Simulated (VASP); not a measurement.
CoSi2: single point with PBE

CoSi2:

```
CELL_PARAMETERS angstrom
0.00000 2.66000 2.66000
2.66000 0.00000 2.66000
2.66000 2.66000 0.00000
ATOMIC_POSITIONS crystal
Co 0.00000 0.00000 0.00000
Si 0.25000 0.25000 0.25000
Si 0.75000 0.75000 0.75000
```

```
Program                : VASP 6.6.1
Task                   : single point
Functional             : PBE
Potentials or basis    : VASP PAW PBE potentials, release 64 (Co, Si)
Cutoff                 : 600 eV
k mesh                 : 6 × 6 × 6
Occupations            : gaussian, width 0.1 eV
Spin                   : no spin polarisation
Dipole correction      : no
Further INCAR settings : ALGO = Normal; EDIFF = 1e-06; NBANDS = 16
```

```
Pressure               : 4.1 GPa
Band gap on the k mesh : zero (an odd number of electrons rules out a gap without spin polarisation)
```

Levels at points of the mesh, in eV from the Fermi level:
```tsv
k point	band 7	band 8	band 9	band 10	band 11	band 12
(0.00, 0.00, 0.00)	0.82	3.32	3.32	3.32	3.36	3.36
(0.50, 0.00, 0.00)	-1.81	-0.62	-0.62	2.63	3.34	3.34
(0.50, 0.50, 0.00)	-2.14	-2.10	-1.51	1.53	2.80	8.44
```

It took 17 s on 1 thread of Intel Xeon 8481C, on a shared host, peak memory 0.17 GiB.

Caveat: the cell stands under pressure; an odd number of electrons without spin polarisation forces a metal; a magnetic or distorted state may lie lower. Spin polarisation is off, so any magnetic state and its effect on volume and gap are missing.
